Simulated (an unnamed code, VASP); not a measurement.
Nb3C: VASP beside the unnamed code

Contents of INCAR:

```
PREC = Accurate ; ENCUT = 600
EDIFF = 1E-6 ; ISMEAR = 0
SIGMA = 0.1 ; LREAL = F
LASPH = T ; NELM = 60
ALGO = Normal ; ISIF = 3
LWAVE = F ; LCHARG = F
GGA = PE ; IBRION = 2
NSW = 90 ; EDIFFG = -0.04
```

KPOINTS

```
regular mesh
0
Gamma
  4 4 4
```

POSCAR

```
Nb3C
1.0
    0.0000000000      3.9290152600      3.9290152600
    3.9290152600      0.0000000000      3.9290152600
    3.9290152600      3.9290152600      0.0000000000
Nb C
6 2
Direct
    0.8567970300      0.8567970300      0.8567970300
    0.8567970300      0.8567970300      0.4296089100
    0.8567970300      0.4296089100      0.8567970300
    0.4296089100      0.8567970300      0.8567970300
    0.0000000000      0.0000000000      0.0000000000
    0.5000000000      0.5000000000      0.5000000000
    0.2500000000      0.2500000000      0.2500000000
    0.7500000000      0.7500000000      0.7500000000
```

Input for the unnamed code:

```yaml
crystal:
  lattice:
    - [0.0, 3.92901526, 3.92901526]
    - [3.92901526, 0.0, 3.92901526]
    - [3.92901526, 3.92901526, 0.0]
  atoms:
    - { symbol: Nb, position: [0.85679703, 0.85679703, 0.85679703] }
    - { symbol: Nb, position: [0.85679703, 0.85679703, 0.42960891] }
    - { symbol: Nb, position: [0.85679703, 0.42960891, 0.85679703] }
    - { symbol: Nb, position: [0.42960891, 0.85679703, 0.85679703] }
    - { symbol: Nb, position: [0.0, 0.0, 0.0] }
    - { symbol: Nb, position: [0.5, 0.5, 0.5] }
    - { symbol: C, position: [0.25, 0.25, 0.25] }
    - { symbol: C, position: [0.75, 0.75, 0.75] }
basis:
  ecutwfc: 420
kpoints:
  mp_grid: { grid: [4, 4, 4] }
hamiltonian:
  xc: pbe
scf:
  occupations: { method: gaussian, width: 0.1 }
  lower_state_search: "off"
output:
  forces: true
  stress: true
  eigenvalues: true
relax:
  adjacent_minimum: "off"
  f_tol: 0.04
  max_steps: 70
  cell: { stress_tol: 0.4 }
```

Alike in both runs: task relaxation of cell and atoms; functional PBE; k mesh 4 × 4 × 4; occupations gaussian, width 0.1 eV; no spin polarisation.

|  | VASP | unnamed code |
| --- | --- | --- |
| version | VASP 6.6.1 | unnamed code |
| potentials or method | VASP PAW PBE potentials, release 64 (Nb_sv, C) | scalar-relativistic, plane waves, PAW |
| plane-wave cutoff (eV) | 600 | 420 |
| valence electrons in the cell | 86 | 86 |

```tsv
	VASP	unnamed code	unnamed code less VASP
gap on the k mesh at the Fermi level, each at its own relaxed structure (eV)	none	none	-
relaxed volume (Å³/atom)	26.82	27.04	+0.219
relaxed length of the cell vector where the two differ most in proportion (Å)	6.720	6.738	+0.0182
```

A gap of «none» marks a metal or a gap that the smearing closes.

Noted on VASP's run: the volume moved by over 15 %.

How long it took:

- unnamed code: 74 s of wall time on 1 thread of an Arm Neoverse V1, started by `dft run input.yaml --threads 1 --pin off --max-ram 2560MiB --backend cpu --events-out ev --progress --plain --runs-dir out`.

Each run was timed once on a host shared with other jobs, which can slow it. The unnamed code's time covers its whole relaxation, of 11 steps. The unnamed code was a development build. These times show the scale of the cost.
